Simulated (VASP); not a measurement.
# TiRe in VASP: a series of runs

TiRe is run at these levels: LDA; tasks: single point.

Program: VASP 6.6.1. These are calculated values, not measurements. Logs are shortened: lines on timing, memory, paths and dates and some standing lists are left out, and cuts for length are marked.

## 1. The cell of the first run

The typed cell holds 2 atoms: a = 3.118 Å, b = 3.118 Å, c = 3.118 Å, α = 90.00°, β = 90.00°, γ = 90.00°.

## 2. Single point, LDA

Contents of INCAR:

```
PREC     = Accurate       # precision mode
ENCUT    = 600            # plane-wave cutoff, eV
EDIFF    = 1E-6           # SCF threshold, eV
ISMEAR   = -1             # smearing method
SIGMA    = 0.05           # smearing width, eV
LREAL    = F              # projectors in reciprocal space
LASPH    = T              # aspherical terms in the spheres
NELM     = 120            # most SCF steps
ALGO     = Normal         # electronic algorithm
ISIF     = 2              # what is computed and relaxed
LWAVE    = F              # write WAVECAR
LCHARG   = T              # write CHGCAR
LELF     = T              # ELF
LVHAR    = T            
NBANDS   = 16             # bands
GGA_COMPAT= F
```

Contents of KPOINTS:

```
Automatic mesh
0
Gamma
  4 4 4
```

Contents of POSCAR:

```
TiRe
1.0
    3.1180000000      0.0000000000      0.0000000000
    0.0000000000      3.1180000000      0.0000000000
    0.0000000000      0.0000000000      3.1180000000
Ti Re
1 1
Direct
    0.5003070458      0.5001940774      0.5001169014
   -0.0000789302     -0.0000498902     -0.0000300511
```

Potentials or basis: VASP PAW LDA potentials, release 64 (Ti_sv, Re).

Command:

```
> cat potpaw_LDA.64/Ti_sv/POTCAR potpaw_LDA.64/Re/POTCAR > POTCAR
> mpirun -np 1 vasp_std > vasp.out
```

OUTCAR:

```text
PREC = Accurate
   ENCUT = 600
   EDIFF = 1E-6
   ISMEAR = -1
   LREAL = F
   LASPH = T
   NELM = 120
   ISIF = 2

 ion  position               nearest neighbor table
   1  0.500  0.500  0.500-   2 2.70   2 2.70   2 2.70   2 2.70   2 2.70   2 2.70   2 2.70   2 2.70

   2  1.000  1.000  1.000-   1 2.70   1 2.70   1 2.70   1 2.70   1 2.70   1 2.70   1 2.70   1 2.70

  LATTYP: Found a simple cubic cell.
 ALAT       =     3.1180000000

  Lattice vectors:

 A1 = (   3.1180000000,   0.0000000000,   0.0000000000)
 A2 = (   0.0000000000,   3.1180000000,   0.0000000000)
 A3 = (   0.0000000000,   0.0000000000,   3.1180000000)

Analysis of symmetry for initial positions (statically):
=====================================================================
 Subroutine PRICEL returns:
 Original cell was already a primitive cell.

 Routine SETGRP: Setting up the symmetry group for a
 simple cubic supercell.

 Subroutine GETGRP returns: Found  1 space group operations
 (whereof  1 operations were pure point group operations)
 out of a pool of 48 trial point group operations.

The static configuration has the point symmetry C_1 .

Analysis of symmetry for dynamics (positions and initial velocities):
=====================================================================
 Subroutine PRICEL returns:
 Original cell was already a primitive cell.

 Routine SETGRP: Setting up the symmetry group for a
 simple cubic supercell.

 Subroutine GETGRP returns: Found  1 space group operations
 (whereof  1 operations were pure point group operations)
 out of a pool of 48 trial point group operations.

The dynamic configuration has the point symmetry C_1 .

 Subroutine INISYM returns: Found  1 space group operations
 (whereof  1 operations are pure point group operations),
 and found     1 'primitive' translations

----------------------------------------------------------------------------------------

                                     Primitive cell

  volume of cell :      30.3130

  direct lattice vectors                    reciprocal lattice vectors
     3.118000000  0.000000000  0.000000000     0.320718409  0.000000000  0.000000000
     0.000000000  3.118000000  0.000000000     0.000000000  0.320718409  0.000000000
     0.000000000  0.000000000  3.118000000     0.000000000  0.000000000  0.320718409

  length of vectors
     3.118000000  3.118000000  3.118000000     0.320718409  0.320718409  0.320718409

  position of ions in fractional coordinates (direct lattice)
     0.500307046  0.500194077  0.500116901
     0.999921070  0.999950110  0.999969949

  ion indices of the primitive-cell ions
   primitive index   ion index
                 1           1
                 2           2

----------------------------------------------------------------------------------------

 KPOINTS: Automatic mesh

Automatic generation of k-mesh.
 Grid dimensions read from file:
 generate k-points for:    4    4    4

 Generating k-lattice:

  Cartesian coordinates                     Fractional coordinates (reciprocal lattice)
     0.080179602  0.000000000  0.000000000     0.250000000  0.000000000  0.000000000
     0.000000000  0.080179602  0.000000000     0.000000000  0.250000000  0.000000000
     0.000000000  0.000000000  0.080179602     0.000000000  0.000000000  0.250000000

  Length of vectors
     0.080179602  0.080179602  0.080179602

  Shift w.r.t. Gamma in fractional coordinates (k-lattice)
     0.000000000  0.000000000  0.000000000

 Subroutine IBZKPT returns following result:
 ===========================================

 Found     36 irreducible k-points:

 Following reciprocal coordinates:
            Coordinates               Weight
  0.000000  0.000000  0.000000      1.000000
  0.250000  0.000000  0.000000      2.000000
  0.000000  0.250000  0.000000      2.000000
  0.000000  0.000000  0.250000      2.000000
  0.500000  0.000000  0.000000      1.000000
  0.000000  0.500000  0.000000      1.000000
[... 16 lines left out ...]
  0.250000  0.250000  0.250000      2.000000
 -0.250000  0.250000  0.250000      2.000000
 [... further k-points ...]
   k-points           NKPTS =     36   k-points in BZ     NKDIM =     36   number of bands    NBANDS=     16
   number of dos      NEDOS =    301   number of ions     NIONS =      2
   total plane-waves  NPLWV =  21952
   dimension x,y,z NGX =    28 NGY =   28 NGZ =   28
   dimension x,y,z NGXF=    56 NGYF=   56 NGZF=   56
   ions per type =               1   1
   NGX,Y,Z   is equivalent  to a cutoff of  14.93, 14.93, 14.93 a.u.
   NGXF,Y,Z  is equivalent  to a cutoff of  29.86, 29.86, 29.86 a.u.
 SYSTEM =  unknown system
   PREC   = accura    normal or accurate (medium, high low for compatibility)
   ISTART =      0    job   : 0-new  1-cont  2-samecut
   ICHARG =      2    charge: 1-file 2-atom 10-const
   ISPIN  =      1    spin polarized calculation?
   LNONCOLLINEAR =      F non collinear calculations
   LSORBIT =      F    spin-orbit coupling
   LASPH  =      T    aspherical Exc in radial PAW
   ENCUT  =  600.0 eV  44.10 Ry    6.64 a.u.   6.23  6.23  6.23*2*pi/ulx,y,z
   NELM   =    120;   NELMIN=  2; NELMDL= -5     # of ELM steps
   EDIFF  = 0.1E-05   stopping-criterion for ELM
   LREAL  =      F    real-space projection
[... 7 lines left out ...]
   TEBEG  =    0.0;   TEEND  =   0.0 temperature during run
   PSTRESS=    0.0 pullay stress
   NELECT =      19.0000    total number of electrons
   NUPDOWN=      -1.0000    fix difference up-down
   EMIN   =  10.00;   EMAX   =-10.00  energy-range for DOS
   EFERMI =   0.00;   METHOD = LEGACY
   ISMEAR =    -1;   SIGMA  =   0.05  broadening in eV -4-tet -1-fermi 0-gaus
   EFERMI_NEDOS =   21; number of points for ismear=-14 and -15
   IALGO  =     38    algorithm
   IMIX   =      4    mixing-type and parameters
     AMIX     =   0.40;   BMIX     =  1.00
     AMIX_MAG =   1.60;   BMIX_MAG =  1.00
  volume/ion in A,a.u.               =      15.16       102.28
  Fermi-wavevector in a.u.,A,eV,Ry     =   1.401038  2.647578 26.706978  1.962908
  Thomas-Fermi vector in A             =   2.523939
   LORBIT       =      0    0 simple, 1 ext, 2 COOP (PROOUT), +10 PAW based schemes
   GGA     = CA    functional components
   LHFCALC =     F    Hartree Fock is set to
   AEXX    =    0.0000 exact exchange contribution
   IVDW    =     0    specifies the selected vdW correction
   LEPSILON=     F    determine dielectric tensor
   LRPA    =     F    only Hartree local field effects (RPA)
 non-spin polarized calculation
  energy-cutoff  :      600.00
  volume of cell :       30.31
 maximum number of plane-waves:      1064
 NGX is ok and might be reduce to    28

 number of electron      18.9999998 magnetization

 Free energy of the ion-electron system (eV)
  ---------------------------------------------------
  ext. energy  EPLUGINS =         0.00000000
  ---------------------------------------------------
  free energy    TOTEN  =       -23.15527180 eV

  energy without entropy =      -23.13762821  energy(sigma->0) =      -23.14645001

 E-fermi :   8.1579     XC(G=0): -13.0920

 val. band max:        7.9618059390   @ k =   0.0000   0.0000   0.0000
 cond. band min:       8.2077182275   @ k =   0.2500   0.2500   0.0000
 fundamental gap:      0.2459122885
 Fermi energy:         8.1579323142

 k-point     1 :       0.0000    0.0000    0.0000
  band No.  band energies     occupation
      1     -47.3906      2.00000
      2     -23.9434      2.00000
      3     -23.9434      2.00000
      4     -23.9434      2.00000
      5       0.4436      2.00000
      6       3.8416      2.00000
[... 8 lines left out ...]
     15      12.7466      0.00000
     16      17.5535      0.00000

 k-point     2 :       0.2500    0.0000    0.0000
  band No.  band energies     occupation
      1     -47.3784      2.00000
      2     -24.0593      2.00000
      3     -23.9415      2.00000
      4     -23.9415      2.00000
      5       1.6890      2.00000
      6       4.4876      2.00000
[... 8 lines left out ...]
     15      11.9472      0.00000
     16      14.4463      0.00000

 k-point     3 :       0.0000    0.2500    0.0000
  band No.  band energies     occupation
      1     -47.3784      2.00000
      2     -24.0593      2.00000
      3     -23.9415      2.00000
      4     -23.9415      2.00000
      5       1.6890      2.00000
      6       4.4876      2.00000
[... 8 lines left out ...]
     15      11.9472      0.00000
     16      14.4463      0.00000

 k-point     4 :       0.0000    0.0000    0.2500
  band No.  band energies     occupation
      1     -47.3784      2.00000
      2     -24.0593      2.00000
      3     -23.9415      2.00000
      4     -23.9415      2.00000
      5       1.6890      2.00000
      6       4.4876      2.00000
[... 8 lines left out ...]
     15      11.9472      0.00000
     16      14.4463      0.00000

 k-point     5 :       0.5000    0.0000    0.0000
  band No.  band energies     occupation
      1     -47.3661      2.00000
      2     -24.1731      2.00000
      3     -23.9396      2.00000
      4     -23.9396      2.00000
      5       3.5150      2.00000
      6       5.4718      2.00000
[... 8 lines left out ...]
     15      11.4942      0.00000
     16      12.3136      0.00000

 k-point     6 :       0.0000    0.5000    0.0000
  band No.  band energies     occupation
      1     -47.3661      2.00000
      2     -24.1731      2.00000
      3     -23.9396      2.00000
      4     -23.9396      2.00000
      5       3.5150      2.00000
      6       5.4718      2.00000
[... 8 lines left out ...]
     15      11.4942      0.00000
     16      12.3136      0.00000
[... 267 lines left out ...]
 k-point    21 :       0.0000    0.5000    0.5000
  band No.  band energies     occupation
      1     -47.3512      2.00000
      2     -24.1188      2.00000
      3     -24.1188      2.00000
      4     -23.9155      2.00000
      5       3.5263      2.00000
      6       3.7405      2.00000
[... 8 lines left out ...]
     15      13.3346      0.00000
     16      13.3346      0.00000

 k-point    22 :       0.5000    0.0000    0.5000
  band No.  band energies     occupation
      1     -47.3512      2.00000
      2     -24.1188      2.00000
      3     -24.1188      2.00000
      4     -23.9155      2.00000
      5       3.5263      2.00000
      6       3.7405      2.00000
[... 8 lines left out ...]
     15      13.3346      0.00000
     16      13.3346      0.00000

 k-point    23 :       0.2500    0.2500    0.2500
  band No.  band energies     occupation
      1     -47.3593      2.00000
      2     -24.0397      2.00000
      3     -24.0327      2.00000
      4     -24.0327      2.00000
      5       3.7364      2.00000
      6       5.8471      2.00000
[... 8 lines left out ...]
     15      12.0225      0.00000
     16      18.2705      0.00000

 k-point    24 :      -0.2500    0.2500    0.2500
  band No.  band energies     occupation
      1     -47.3593      2.00000
      2     -24.0397      2.00000
      3     -24.0327      2.00000
      4     -24.0327      2.00000
      5       3.7364      2.00000
      6       5.8471      2.00000
[... 8 lines left out ...]
     15      12.0225      0.00000
     16      18.2705      0.00000

 [... further k-points ...]

------------------------ aborting loop because EDIFF is reached ----------------------------------------

  FORCE on cell =-STRESS in cart. coord.  units (eV):
  Direction    XX          YY          ZZ          XY          YZ          ZX
  --------------------------------------------------------------------------------------
  -------------------------------------------------------------------------------------
  Total       -2.5527303     -2.5527236     -2.5527530     -0.0000136     -0.0000183     -0.0000084
  in kB     -134.9233710   -134.9230182   -134.9245681     -0.0007172     -0.0009652     -0.0004462
  external PRESSURE =    -134.9236525 kB  Pullay stress =       0.0000000 kB

 VOLUME and BASIS-vectors are now :
 -----------------------------------------------------------------------------
  energy-cutoff  :      600.00
  volume of cell :       30.31
      direct lattice vectors                 reciprocal lattice vectors
     3.118000000  0.000000000  0.000000000     0.320718409  0.000000000  0.000000000
     0.000000000  3.118000000  0.000000000     0.000000000  0.320718409  0.000000000
     0.000000000  0.000000000  3.118000000     0.000000000  0.000000000  0.320718409

 POSITION                                       TOTAL-FORCE (eV/Angst)
 -----------------------------------------------------------------------------------
      1.55996      1.55961      1.55936        -0.012759     -0.008076     -0.004855
      3.11775      3.11784      3.11791         0.012759      0.008076      0.004855
 -----------------------------------------------------------------------------------
    total drift:                                0.000001     -0.000016      0.000006

  FREE ENERGIE OF THE ION-ELECTRON SYSTEM (eV)
  ---------------------------------------------------
  free  energy   TOTEN  =       -23.1552717997 eV

  energy  without entropy=      -23.1376282122  energy(sigma->0) =      -23.14645001
```

Run time: 16 s. Hardware: 1 thread of Intel Xeon (Emerald Rapids), shared host; peak memory 0.16 GiB.

Results:

| Quantity | Value |
| --- | --- |
| Free energy | -23.1553 eV |
| Pressure | -13.5 GPa |
| Largest force | 0.016 eV/Å |
| Band gap on the k mesh | zero (an odd number of electrons rules out a gap without spin polarisation) |

Forces on the atoms (eV/Å):
```
Ti  -0.013 -0.008 -0.005
Re   0.013  0.008  0.005
```

Levels at points of the mesh, in eV from the Fermi level:
| k point | band 8 | band 9 | band 10 | band 11 | band 12 | band 13 |
| --- | --- | --- | --- | --- | --- | --- |
| (0.00, 0.00, 0.00) | -0.20 | -0.20 | -0.20 | 2.71 | 2.71 | 4.59 |
| (0.50, 0.00, 0.00) | -0.40 | -0.40 | -0.24 | 1.31 | 1.31 | 1.32 |
| (0.00, 0.50, 0.00) | -0.40 | -0.40 | -0.24 | 1.30 | 1.31 | 1.32 |
| (0.00, 0.00, 0.50) | -0.40 | -0.40 | -0.24 | 1.30 | 1.31 | 1.32 |
| (0.50, 0.50, 0.00) | -2.13 | 1.57 | 1.57 | 2.26 | 2.72 | 2.90 |
| (0.00, 0.50, 0.50) | -2.13 | 1.57 | 1.57 | 2.26 | 2.72 | 2.90 |
| (0.50, 0.00, 0.50) | -2.13 | 1.57 | 1.57 | 2.26 | 2.72 | 2.90 |
| (0.50, 0.50, 0.50) | -0.79 | -0.79 | -0.79 | 2.85 | 2.85 | 3.57 |

Caveat: the k points lie up to 0.50 Å⁻¹ apart, too coarse for converged energies and pressures of a metal; spin-orbit coupling is left out, which moves the levels of the heavy elements.

## 3. Single point, LDA

Contents of INCAR:

```
PREC = Accurate
ENCUT = 600
EDIFF = 1E-6
ISMEAR = -1
SIGMA = 0.05
LREAL = False
LASPH = True
NELM = 120
ALGO = Normal
ISIF = 2
LWAVE = False
LCHARG = True
GGA = CA
LELF = True
LVHAR = True
NBANDS = 16
GGA_COMPAT = False
```

KPOINTS is that of step 2.

Contents of POSCAR:

```
TiRe
1.0
    3.1180000000      0.0000000000      0.0000000000
    0.0000000000      3.1180000000      0.0000000000
    0.0000000000      0.0000000000      3.1180000000
Ti Re
1 1
Direct
    0.5024390205      0.5015416569      0.5009286098
   -0.0006269844     -0.0003963038     -0.0002387114
```

Potentials or basis: VASP PAW LDA potentials, release 64 (Ti_sv, Re).

Command:

```
> cat potpaw_LDA.64/Ti_sv/POTCAR potpaw_LDA.64/Re/POTCAR > POTCAR
> mpirun -np 1 vasp_std > vasp.out
```

Wall time 23 s (1 thread of Intel Xeon 8481C, shared host); peak memory 0.16 GiB.

Results (log left out):

```yaml
Free_energy: -23.1545 eV
Pressure: -13.5 GPa
Largest_force: 0.126 eV/Å
Band_gap_on_the_k_mesh: zero (an odd number of electrons rules out a gap without spin polarisation)
```

Forces in eV/Å, atoms in the order of the input:
```
Ti  -0.101 -0.064 -0.038
Re   0.101  0.064  0.038
```

Levels at points of the mesh, in eV from the Fermi level:
| k point | band 7 | band 8 | band 9 | band 10 | band 11 | band 12 | band 13 | band 14 |
| --- | --- | --- | --- | --- | --- | --- | --- | --- |
| (0.00, 0.00, 0.00) | -4.32 | -0.20 | -0.20 | -0.20 | 2.70 | 2.71 | 4.59 | 4.59 |
| (0.50, 0.00, 0.00) | -2.54 | -0.41 | -0.40 | -0.23 | 1.28 | 1.31 | 1.34 | 2.54 |
| (0.00, 0.50, 0.00) | -2.54 | -0.41 | -0.40 | -0.22 | 1.27 | 1.31 | 1.36 | 2.54 |
| (0.00, 0.00, 0.50) | -2.54 | -0.42 | -0.40 | -0.22 | 1.26 | 1.31 | 1.36 | 2.54 |
| (0.50, 0.50, 0.00) | -2.13 | -2.13 | 1.57 | 1.57 | 2.27 | 2.72 | 2.90 | 3.49 |
| (0.00, 0.50, 0.50) | -2.13 | -2.13 | 1.57 | 1.57 | 2.26 | 2.72 | 2.90 | 3.49 |
| (0.50, 0.00, 0.50) | -2.13 | -2.13 | 1.57 | 1.57 | 2.26 | 2.72 | 2.90 | 3.49 |
| (0.50, 0.50, 0.50) | -2.64 | -0.79 | -0.79 | -0.79 | 2.85 | 2.85 | 3.57 | 3.57 |

Caveat: the k points lie up to 0.50 Å⁻¹ apart, too coarse for converged energies and pressures of a metal; spin-orbit coupling is left out, which moves the levels of the heavy elements.

## 4. Single point, LDA

INCAR: that of step 3 with these lines changed.

```diff
@@ -11,6 +11,3 @@
 LWAVE = False
-LCHARG = True
-GGA = CA
-LELF = True
-LVHAR = True
+LCHARG = False
 NBANDS = 16
```

KPOINTS is that of step 3.

Contents of POSCAR:

```
TiRe
1.0
    3.1180000000      0.0000000000      0.0000000000
    0.0000000000      3.1180000000      0.0000000000
    0.0000000000      0.0000000000      3.1180000000
Ti Re
1 1
Direct
    0.5012261139      0.5007750017      0.5004668181
   -0.0003151891     -0.0001992246     -0.0001200018
```

Command:

```
> cat potpaw_LDA.64/Ti_sv/POTCAR potpaw_LDA.64/Re/POTCAR > POTCAR
> mpirun -np 1 vasp_std > vasp.out
```

It took 20 s on 1 thread of Intel Xeon (Emerald Rapids), shared host; peak memory 0.16 GiB.

Results (log left out):

| Property | Result |
| --- | --- |
| Free energy | -23.1551 eV |
| Pressure | -13.5 GPa |
| Largest force | 0.063 eV/Å |
| Band gap on the k mesh | zero (an odd number of electrons rules out a gap without spin polarisation) |

Forces on the atoms (eV/Å):
```
Ti  -0.051 -0.032 -0.019
Re   0.051  0.032  0.019
```

Levels at points of the mesh, in eV from the Fermi level:
| k point | band 6 | band 7 | band 8 | band 9 | band 10 | band 11 | band 12 | band 13 | band 14 | band 15 |
| --- | --- | --- | --- | --- | --- | --- | --- | --- | --- | --- |
| (0.00, 0.00, 0.00) | -4.32 | -4.32 | -0.20 | -0.20 | -0.20 | 2.70 | 2.71 | 4.59 | 4.59 | 4.59 |
| (0.50, 0.00, 0.00) | -2.69 | -2.54 | -0.40 | -0.40 | -0.24 | 1.30 | 1.31 | 1.33 | 2.54 | 3.34 |
| (0.00, 0.50, 0.00) | -2.69 | -2.54 | -0.40 | -0.40 | -0.23 | 1.29 | 1.31 | 1.34 | 2.54 | 3.34 |
| (0.00, 0.00, 0.50) | -2.69 | -2.54 | -0.40 | -0.40 | -0.23 | 1.29 | 1.31 | 1.34 | 2.54 | 3.34 |
| (0.50, 0.50, 0.00) | -4.42 | -2.13 | -2.13 | 1.57 | 1.57 | 2.26 | 2.72 | 2.90 | 3.49 | 5.18 |
| (0.00, 0.50, 0.50) | -4.42 | -2.13 | -2.13 | 1.57 | 1.57 | 2.26 | 2.72 | 2.90 | 3.49 | 5.18 |
| (0.50, 0.00, 0.50) | -4.42 | -2.13 | -2.13 | 1.57 | 1.57 | 2.26 | 2.72 | 2.90 | 3.49 | 5.18 |
| (0.50, 0.50, 0.50) | -2.64 | -2.64 | -0.79 | -0.79 | -0.79 | 2.85 | 2.85 | 3.57 | 3.57 | 7.62 |

Caveat: the k points lie up to 0.50 Å⁻¹ apart, too coarse for converged energies and pressures of a metal; spin-orbit coupling is left out, which moves the levels of the heavy elements.

## 5. The runs side by side

```csv
cell,gap on the mesh (eV),pressure (GPa),largest force (eV/Å)
"as given, atomic positions A",none,-13.5,0.02
"as given, atomic positions B",none,-13.5,0.13
"as given, atomic positions C",none,-13.5,0.06
```

Alike in all rows: task single point; level LDA; potentials or basis VASP PAW LDA potentials, release 64 (Ti_sv, Re); no spin polarisation; k mesh 4 × 4 × 4; cutoff (eV) 600; smearing fermi-dirac 0.05 eV.

Caveats: all runs use coarse meshes; spin-orbit coupling is left out, which moves the levels of the heavy elements.

Absolute energies hang on the potentials; compare differences alone.

The gap in the log of VASP goes by the Fermi energy; the results here count the filled bands.